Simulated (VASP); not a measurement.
# CdAs2C (P-4m2) in VASP: relaxation of cell and atoms with PBEsol

Aim: the relaxation of cell and atoms of CdAs2C with PBEsol.

Program: VASP 6.6.1. These are calculated values, not measurements. Logs are shortened: lines on timing, memory, paths and dates and some standing lists are left out, and cuts for length are marked.

### Step 1. The cell of the first run

It takes space group P-4m2 (No. 115, tetragonal). The conventional cell has a = 3.676 Å, b = 3.676 Å, c = 5.199 Å, α = 90.00°, β = 90.00°, γ = 90.00°. Within 3.0 Å of Cd (site symmetry -4m2) lie 4 As at 2.25 Å. Within 3.0 Å of As (site symmetry 2mm) lie 2 Cd at 2.25 Å and 2 C at 2.25 Å. Within 3.0 Å of C (site symmetry -4m2) lie 4 As at 2.25 Å.

### Step 2. Relaxation of cell and atoms, PBEsol

INCAR

```
SYSTEM = CdAs2C
ALGO     = Normal         ! electronic algorithm
EDIFF    = 1E-7           ! SCF threshold, eV
EDIFFG   = -0.01          ! ionic threshold
ENCUT    = 700            ! plane-wave cutoff, eV
GGA      = PS             ! functional
GGA_COMPAT= .FALSE.      
IBRION   = 2              ! ionic algorithm
ISIF     = 3              ! what is computed and relaxed
ISMEAR   = -1             ! smearing method
LASPH    = .TRUE.         ! aspherical terms in the spheres
LCHARG   = .FALSE.        ! write CHGCAR
LREAL    = .FALSE.        ! projectors in reciprocal space
LWAVE    = .FALSE.        ! write WAVECAR
NELM     = 120            ! most SCF steps
NELMIN   = 4            
NSW      = 100            ! ionic steps
PREC     = Accurate       ! precision mode
SIGMA    = 0.03           ! smearing width, eV
```

KPOINTS

```
k-points
0
G
  6 6 4
  0 0 0
```

POSCAR

```
CdAs2C
1.0
    3.6763575053      0.0000000000      0.0000000000
    0.0000000000      3.6763575053      0.0000000000
    0.0000000000      0.0000000000      5.1991546441
Cd As C
1 2 1
Direct
    0.0000000000      0.0000000000      0.0000000000
    0.0000000000      0.5000000000      0.2500000000
    0.5000000000      0.0000000000      0.7500000000
    0.5000000000      0.5000000000      0.5000000000
```

Potentials or basis: VASP PAW PBE potentials, release 64 (Cd_sv_GW, As_d, C).

Run with:

```console
$ cat potpaw_PBE.64/Cd_sv_GW/POTCAR potpaw_PBE.64/As_d/POTCAR potpaw_PBE.64/C/POTCAR > POTCAR
$ mpirun -np 1 vasp_std > vasp.out
```

OUTCAR:

```text
SYSTEM = CdAs2C
   EDIFF = 1E-7
   EDIFFG = -0.01
   ENCUT = 700
   GGA = PS
   IBRION = 2
   ISIF = 3
   ISMEAR = -1
   LASPH = .TRUE.
   LREAL = .FALSE.
   NELM = 120
   NELMIN = 4
   NSW = 100
   PREC = Accurate

 ion  position               nearest neighbor table
   1  0.000  0.000  0.000-   2 2.25   3 2.25   2 2.25   3 2.25
   2  0.000  0.500  0.250-   1 2.25   4 2.25   1 2.25   4 2.25
   3  0.500  0.000  0.750-   1 2.25   4 2.25   4 2.25   1 2.25
   4  0.500  0.500  0.500-   2 2.25   3 2.25   3 2.25   2 2.25

  LATTYP: Found a simple tetragonal cell.
 ALAT       =     3.6763575053
 C/A-ratio  =     1.4142135624

  Lattice vectors:

 A1 = (   3.6763575053,   0.0000000000,   0.0000000000)
 A2 = (   0.0000000000,   3.6763575053,   0.0000000000)
 A3 = (   0.0000000000,   0.0000000000,   5.1991546441)

Analysis of symmetry for initial positions (statically):
=====================================================================
 Subroutine PRICEL returns:
 Original cell was already a primitive cell.

 Routine SETGRP: Setting up the symmetry group for a
 simple tetragonal supercell.

 Subroutine GETGRP returns: Found  8 space group operations
 (whereof  8 operations were pure point group operations)
 out of a pool of 16 trial point group operations.

The static configuration has the point symmetry D_2d.

Analysis of symmetry for dynamics (positions and initial velocities):
=====================================================================
 Subroutine PRICEL returns:
 Original cell was already a primitive cell.

 Routine SETGRP: Setting up the symmetry group for a
 simple tetragonal supercell.

 Subroutine GETGRP returns: Found  8 space group operations
 (whereof  8 operations were pure point group operations)
 out of a pool of 16 trial point group operations.

The dynamic configuration has the point symmetry D_2d.

 Subroutine INISYM returns: Found  8 space group operations
 (whereof  8 operations are pure point group operations),
 and found     1 'primitive' translations

----------------------------------------------------------------------------------------

                                     Primitive cell

  volume of cell :      70.2697

  direct lattice vectors                    reciprocal lattice vectors
     3.676357505  0.000000000  0.000000000     0.272008367  0.000000000  0.000000000
     0.000000000  3.676357505  0.000000000     0.000000000  0.272008367  0.000000000
     0.000000000  0.000000000  5.199154644     0.000000000  0.000000000  0.192338961

  length of vectors
     3.676357505  3.676357505  5.199154644     0.272008367  0.272008367  0.192338961

  position of ions in fractional coordinates (direct lattice)
     0.000000000  0.000000000  0.000000000
     0.000000000  0.500000000  0.250000000
     0.500000000  0.000000000  0.750000000
     0.500000000  0.500000000  0.500000000

  ion indices of the primitive-cell ions
   primitive index   ion index
                 1           1
                 2           2
                 3           3
                 4           4

----------------------------------------------------------------------------------------

 KPOINTS: k-points

Automatic generation of k-mesh.
 Grid dimensions read from file:
 generate k-points for:    6    6    4

 Generating k-lattice:

  Cartesian coordinates                     Fractional coordinates (reciprocal lattice)
     0.045334728  0.000000000  0.000000000     0.166666667  0.000000000  0.000000000
     0.000000000  0.045334728  0.000000000     0.000000000  0.166666667  0.000000000
     0.000000000  0.000000000  0.048084740     0.000000000  0.000000000  0.250000000

  Length of vectors
     0.045334728  0.045334728  0.048084740

  Shift w.r.t. Gamma in fractional coordinates (k-lattice)
     0.000000000  0.000000000  0.000000000

 Subroutine IBZKPT returns following result:
 ===========================================

 Found     30 irreducible k-points:

 Following reciprocal coordinates:
            Coordinates               Weight
  0.000000  0.000000  0.000000      1.000000
  0.166667  0.000000  0.000000      4.000000
  0.333333  0.000000  0.000000      4.000000
  0.500000  0.000000  0.000000      2.000000
  0.166667  0.166667  0.000000      4.000000
  0.333333  0.166667  0.000000      8.000000
[... 16 lines left out ...]
  0.333333  0.000000  0.500000      4.000000
  0.500000  0.000000  0.500000      2.000000
 [... further k-points ...]
   k-points           NKPTS =     30   k-points in BZ     NKDIM =     30   number of bands    NBANDS=     32
   number of dos      NEDOS =    301   number of ions     NIONS =      4
   total plane-waves  NPLWV =  49152
   dimension x,y,z NGX =    32 NGY =   32 NGZ =   48
   dimension x,y,z NGXF=    64 NGYF=   64 NGZF=   96
   ions per type =               1   2   1
   NGX,Y,Z   is equivalent  to a cutoff of  14.47, 14.47, 15.35 a.u.
   NGXF,Y,Z  is equivalent  to a cutoff of  28.94, 28.94, 30.70 a.u.
 SYSTEM =  CdAs2C
   PREC   = accura    normal or accurate (medium, high low for compatibility)
   ISTART =      0    job   : 0-new  1-cont  2-samecut
   ICHARG =      2    charge: 1-file 2-atom 10-const
   ISPIN  =      1    spin polarized calculation?
   LNONCOLLINEAR =      F non collinear calculations
   LSORBIT =      F    spin-orbit coupling
   LASPH  =      T    aspherical Exc in radial PAW
   ENCUT  =  700.0 eV  51.45 Ry    7.17 a.u.   7.93  7.93 11.22*2*pi/ulx,y,z
   NELM   =    120;   NELMIN=  4; NELMDL= -5     # of ELM steps
   EDIFF  = 0.1E-06   stopping-criterion for ELM
   LREAL  =      F    real-space projection
   EDIFFG = -.1E-01   stopping-criterion for IOM
   NSW    =    100    number of steps for IOM
   IBRION =      2    ionic relax: 0-MD 1-quasi-New 2-CG
   NFREE  =      1    steps in history (QN), initial steepest desc. (CG)
   ISIF   =      3    stress and relaxation
   ISYM   =      2    0-nonsym 1-usesym 2-fastsym
   POTIM  = 0.5000    time-step for ionic-motion
   TEBEG  =    0.0;   TEEND  =   0.0 temperature during run
   PSTRESS=    0.0 pullay stress
   NELECT =      54.0000    total number of electrons
   NUPDOWN=      -1.0000    fix difference up-down
   EMIN   =  10.00;   EMAX   =-10.00  energy-range for DOS
   EFERMI =   0.00;   METHOD = LEGACY
   ISMEAR =    -1;   SIGMA  =   0.03  broadening in eV -4-tet -1-fermi 0-gaus
   EFERMI_NEDOS =   21; number of points for ismear=-14 and -15
   IALGO  =     38    algorithm
   IMIX   =      4    mixing-type and parameters
     AMIX     =   0.40;   BMIX     =  1.00
     AMIX_MAG =   1.60;   BMIX_MAG =  1.00
  volume/ion in A,a.u.               =      17.57       118.55
  Fermi-wavevector in a.u.,A,eV,Ry     =   1.499512  2.833667 30.593202  2.248537
  Thomas-Fermi vector in A             =   2.611132
   LORBIT       =      0    0 simple, 1 ext, 2 COOP (PROOUT), +10 PAW based schemes
   GGA     = PS    functional components
   LHFCALC =     F    Hartree Fock is set to
   AEXX    =    0.0000 exact exchange contribution
   IVDW    =     0    specifies the selected vdW correction
   LEPSILON=     F    determine dielectric tensor
   LRPA    =     F    only Hartree local field effects (RPA)
 conjugate gradient relaxation of ions
 non-spin polarized calculation
  energy-cutoff  :      700.00
  volume of cell :       70.27
 maximum number of plane-waves:      2984
 NGX is ok and might be reduce to    32

--------------------------------------- Ionic step        1  -------------------------------------------

 number of electron      54.0000029 magnetization

 Free energy of the ion-electron system (eV)
  ---------------------------------------------------
  ext. energy  EPLUGINS =         0.00000000
  ---------------------------------------------------
  free energy    TOTEN  =       -15.33977632 eV

  energy without entropy =      -15.33495561  energy(sigma->0) =      -15.33736597

------------------------ aborting loop because EDIFF is reached ----------------------------------------

  FORCE on cell =-STRESS in cart. coord.  units (eV):
  Direction    XX          YY          ZZ          XY          YZ          ZX
  --------------------------------------------------------------------------------------
  -------------------------------------------------------------------------------------
  Total        8.9895142      8.9895142      8.0732932      0.0000000      0.0000000      0.0000000
  in kB      204.9644745    204.9644745    184.0742752      0.0000000      0.0000000      0.0000000
  external PRESSURE =     198.0010747 kB  Pullay stress =       0.0000000 kB
[... 1794 lines left out ...]
     31       9.9692      0.00000
     32      10.4161      0.00000

 [... further k-points ...]

[... ionic steps 4 to 22 ...]

--------------------------------------- Ionic step       23  -------------------------------------------

 number of electron      54.0000041 magnetization

------------------------ aborting loop because EDIFF is reached ----------------------------------------

  FORCE on cell =-STRESS in cart. coord.  units (eV):
  Direction    XX          YY          ZZ          XY          YZ          ZX
  --------------------------------------------------------------------------------------
  -------------------------------------------------------------------------------------
  Total        0.0159889      0.0159889     -0.0655496      0.0000000      0.0000000      0.0000000
  in kB        0.3545823      0.3545823     -1.4536793      0.0000000      0.0000000      0.0000000
  external PRESSURE =      -0.2481716 kB  Pullay stress =       0.0000000 kB
[... 61 lines left out ...]
  energy  without entropy=      -18.7972150657  energy(sigma->0) =      -18.80009371

--------------------------------------- Ionic step       25  -------------------------------------------

 number of electron      54.0000038 magnetization

 Free energy of the ion-electron system (eV)
  ---------------------------------------------------
  ext. energy  EPLUGINS =         0.00000000
  ---------------------------------------------------
  free energy    TOTEN  =       -18.80301823 eV

  energy without entropy =      -18.79726323  energy(sigma->0) =      -18.80014073

 E-fermi :   4.8419     XC(G=0): -11.0866

 val. band max:        4.7841437214   @ k =   0.5000   0.1667   0.2500
 cond. band min:       4.8518008355   @ k =   0.1667   0.0000   0.2500
 fundamental gap:      0.0676571140
 Fermi energy:         4.8419349865

 k-point     1 :       0.0000    0.0000    0.0000
  band No.  band energies     occupation
      1     -97.5791      2.00000
      2     -58.6584      2.00000
      3     -58.6440      2.00000
      4     -58.6440      2.00000
      5     -31.6219      2.00000
      6     -31.6193      2.00000
[... 862 lines left out ...]
  FREE ENERGIE OF THE ION-ELECTRON SYSTEM (eV)
  ---------------------------------------------------
  free  energy   TOTEN  =       -18.8030182256 eV

  energy  without entropy=      -18.7972632283  energy(sigma->0) =      -18.80014073

 reached required accuracy - stopping structural energy minimisation
```

Wall time 25 min (1 thread of Intel Xeon Platinum 8488C (Sapphire Rapids), shared host); peak memory 0.31 GiB.

What came out:

| Item | Value |
| --- | --- |
| Free energy | -18.8030 eV |
| Relaxed volume | 18.07 Å³/atom |
| Relaxed cell | a = 2.996 Å, b = 2.996 Å, c = 8.051 Å, α = 90.00°, β = 90.00°, γ = 90.00° |
| Space group after relaxing (to 0.1 Å) | P-4m2 (No. 115) |
| Energy gained by relaxing | 865.8 meV/atom |
| Ionic steps | 25 |
| Pressure after relaxing | 0.0 GPa |
| Band gap on the k mesh | zero (bands 27 and 28 overlap by 2.79 eV) |

Forces in eV/Å, atoms in the order of the input:
```
Cd   0.000  0.000  0.000
As   0.000  0.000 -0.002
As   0.000  0.000  0.002
C    0.000  0.000  0.000
```

The path:
| step | energy change (eV) | largest force (eV/Å) | pressure (GPa) | volume (Å³) |
| --- | --- | --- | --- | --- |
| 1 | 0.0000 | 6.2806 | 19.80 | 70.27 |
| 2 | -1.5495 | 0.3571 | -10.87 | 94.74 |
| 3 | -1.8850 | 1.5310 | -6.18 | 85.62 |
| 4 | -2.4202 | 0.5245 | -3.10 | 79.59 |
| 5 | -2.5707 | 0.3104 | 0.62 | 75.46 |
| 6 | -2.5726 | 0.4304 | 1.19 | 74.96 |
| 7 | -2.7252 | 0.5716 | 0.76 | 75.06 |
| 8 | -2.8049 | 0.6706 | 0.73 | 74.24 |
| 9 | -2.8694 | 0.4533 | 0.91 | 73.48 |
| 10 | -3.2203 | 0.2808 | 1.59 | 71.28 |
| 11 | -2.3942 | 2.0313 | 4.63 | 64.58 |
| 12 | -3.3365 | 0.5138 | 2.19 | 70.23 |
| 13 | -3.3312 | 1.1446 | 2.93 | 68.07 |
| 14 | -3.3788 | 0.8250 | 2.58 | 69.16 |
| 15 | -3.3765 | 0.8967 | 2.63 | 68.91 |
| 16 | -3.0920 | 0.7983 | -8.25 | 75.31 |
| 17 | -3.4241 | 0.7249 | -0.32 | 70.93 |
| 18 | -3.4253 | 0.7273 | 0.26 | 70.58 |
| 19 | -3.3879 | 1.2291 | 3.64 | 71.87 |
| 20 | -3.4581 | 0.0426 | 1.50 | 71.10 |
| 21 | -3.4504 | 0.1296 | -2.33 | 74.16 |
| 22 | -3.4632 | 0.0241 | -0.07 | 72.27 |
| 23 | -3.4632 | 0.0225 | -0.02 | 72.25 |
| 24 | -3.4632 | 0.0285 | 0.08 | 72.30 |
| 25 | -3.4632 | 0.0023 | 0.01 | 72.27 |

Final structure:
```cif
data_structure
_symmetry_space_group_name_H-M 'P 1'
_symmetry_Int_Tables_number 1
_cell_length_a 2.9960
_cell_length_b 2.9960
_cell_length_c 8.0512
_cell_angle_alpha 90.000
_cell_angle_beta 90.000
_cell_angle_gamma 90.000
_cell_volume 72.27
loop_
_atom_site_label
_atom_site_type_symbol
_atom_site_fract_x
_atom_site_fract_y
_atom_site_fract_z
_atom_site_occupancy
Cd1 Cd 0.00000 0.00000 0.00000 1
As1 As 0.00000 0.50000 0.34143 1
As2 As 0.50000 0.00000 0.65857 1
C1 C 0.50000 0.50000 0.50000 1
```

Caveat: a cell axis changed by over 15 % at a fixed basis, so the end point is rough; the PAW data sets were made with another functional, which shifts forces and pressure a little.

The gap in the log of VASP goes by the Fermi energy; the results here count the filled bands.